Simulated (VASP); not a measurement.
Wanted: the native input for a VASP 6.6.1 run.

| Quantity | Value |
| --- | --- |
| Task | electric field gradients |
| Functional | PBEsol |
| Potentials or basis | VASP PAW PBE potentials, release 64 (B, N) |
| Cutoff | 520 eV |
| k mesh | 11 × 11 × 4 |
| Occupations | fermi-dirac, width 0.03 eV |
| Spin | no spin polarisation |
| Dipole correction | no |
| Further INCAR settings | ALGO = Normal; EDIFF = 1e-08; NBANDS = 16 |

The structure of BN lies in POSCAR:

```
BN
1.0
    2.5039917043      0.0000000000      0.0000000000
   -1.2519958522      2.1685204268      0.0000000000
    0.0000000000      0.0000000000      6.5945880000
B N
2 2
Direct
    0.3333333333      0.6666666667      0.2500000000
    0.6666666667      0.3333333333      0.7500000000
    0.3333333333      0.6666666667      0.7500000000
    0.6666666667      0.3333333333      0.2500000000
```

This cell differs from its parent crystal: zz strain of -1 %.

The input as run:

INCAR

```
SYSTEM = BN
  PREC = Accurate
  ENCUT = 520
  EDIFF = 1E-8
  ISMEAR = -1
  SIGMA = 0.03
  LREAL = .FALSE.
  LASPH = .TRUE.
  NELM = 120
  ALGO = Normal
  ISIF = 2
  LWAVE = .FALSE.
  LCHARG = .FALSE.
  GGA = PS
  LEFG = .TRUE.
  NBANDS = 16
  GGA_COMPAT = .FALSE.
```

KPOINTS

```
Automatic mesh
0
G
  11 11 4
  0 0 0
```

Potentials or basis: VASP PAW PBE potentials, release 64 (B, N).

The run is started by

```console
$ cat potpaw_PBE.64/B/POTCAR potpaw_PBE.64/N/POTCAR > POTCAR
$ mpirun -np 1 vasp_std > vasp.out
```

It gave:

```
Pressure                                : 0.8 GPa
Band gap on the k mesh                  : 4.22 eV (least direct gap 4.57 eV)
Largest electric field gradient by atom : B +34.7; N +4.0 V/Å²
```

Caveat: the cell differs from its parent crystal (zz strain of -1 %); without QUAD_EFG the Cq values of the log hold for a quadrupole moment of 1 mb, not for the nuclei; the PAW data sets were made with another functional, which shifts forces and pressure a little; this functional lacks dispersion, which binds layers or chains, so the pressure and a relaxed spacing across them are unreliable.

Run time: 23 s on 1 thread of Intel(R) Xeon(R) Platinum 8375C CPU @ 2.90GHz (Ice Lake), with other jobs on the host, peak memory 0.16 GiB.
